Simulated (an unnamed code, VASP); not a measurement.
One calculation of Rh, two programs

```xyz
2
Lattice="2.6683 0.0000 0.0000 -1.3341 2.3108 0.0000 0.0000 0.0000 4.3037" Properties=species:S:1:pos:R:3 pbc="T T T"
Rh    1.3341    0.7703    3.2278
Rh    0.0000    1.5405    1.0759
```

Alike in both runs: functional PBEsol; dispersion D3(BJ); k mesh 11 × 11 × 6; occupations fermi-dirac, width 0.15 eV; no spin polarisation.

The unnamed code relaxed the structure, and its values are those at the end. VASP's run is a single point on that final structure, the one shown.

|  | VASP | unnamed code |
| --- | --- | --- |
| version | VASP 6.6.1 | unnamed code |
| potentials or method | VASP PAW PBE potentials, release 64 (Rh_pv), cutoff 520 eV | plane waves, PAW |
| valence electrons in the cell | 30 | 34 |

```csv
,VASP,unnamed code,unnamed code less VASP
pressure (GPa),0.0,0.0,+0.06
```

VASP's potentials were made for PBE, not for PBEsol. VASP's potentials hold 30 valence electrons a cell and the unnamed code's 34, so a difference there can come from the potentials and not from the codes. The unnamed code's warnings: structure snapped to symmetry.
